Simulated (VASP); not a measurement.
Write the native input for VASP 6.6.1 that does the following.

* Task: single point
* Functional: PBE
* Potentials or basis: VASP PAW PBE potentials, release 64 (Al, O)
* Cutoff: 520 eV
* k mesh: 6 × 4 × 8
* Occupations: gaussian, width 0.05 eV
* Spin: no spin polarisation
* Dipole correction: no
* Further INCAR settings: ALGO = Normal; EDIFF = 1e-07; NBANDS = 35

The structure of Al2O3 lies in POSCAR:

```
Al2O3
1.0
    5.0891507616      0.0000000000      0.0000000000
    0.0000000000     10.4798201472      0.0000000000
    0.0000000000      0.0000000000      3.0257116887
Al O
4 6
Direct
    0.4317423466      0.3295573566      0.5000000000
    0.5682576534      0.6704426434      0.5000000000
    0.9317423466      0.1704426434      0.0000000000
    0.0682576534      0.8295573566      0.0000000000
    0.7545470293      0.2269610254      0.5000000000
    0.0000000000      0.0000000000      0.0000000000
    0.7454529707      0.7269610254      0.0000000000
    0.2545470293      0.2730389746      0.0000000000
    0.2454529707      0.7730389746      0.5000000000
    0.5000000000      0.5000000000      0.5000000000
```

This cell differs from its parent crystal: strain +0.080 along x and y, +0.000 along z.

The input as run:

INCAR

```
ALGO     = Normal         # electronic algorithm
EDIFF    = 1E-7           # SCF threshold, eV
ENCUT    = 520            # plane-wave cutoff, eV
GGA      = PE             # functional
ISIF     = 2              # what is computed and relaxed
ISMEAR   = 0              # smearing method
LASPH    = True           # aspherical terms in the spheres
LCHARG   = False          # write CHGCAR
LREAL    = False          # projectors in reciprocal space
LWAVE    = False          # write WAVECAR
NBANDS   = 35             # bands
NELM     = 80             # most SCF steps
PREC     = Accurate       # precision mode
SIGMA    = 0.05           # smearing width, eV
```

KPOINTS

```
k-points
0
Gamma
  6 4 8
```

Potentials or basis: VASP PAW PBE potentials, release 64 (Al, O).

Run with:

```bash
$ cat potpaw_PBE.64/Al/POTCAR potpaw_PBE.64/O/POTCAR > POTCAR
$ mpirun -np 1 vasp_std > vasp.out
```

It gave:

```json
{
 "Pressure": "-16.0 GPa",
 "Largest force": "1.313 eV/Å",
 "Band gap on the k mesh": "1.89 eV"
}
```

Caveat: the cell differs from its parent crystal (strain +0.080 along x and y, +0.000 along z); the stress differs along the axes, from -27 to -6 GPa; forces of over 1 eV/Å act on the atoms, so gaps and moduli don't describe the material at rest.

Wall time 4.3 min on 1 thread of Intel(R) Xeon(R) Platinum 8259CL CPU @ 2.50GHz (Skylake/Cascade Lake), on a shared host, peak memory 0.41 GiB.
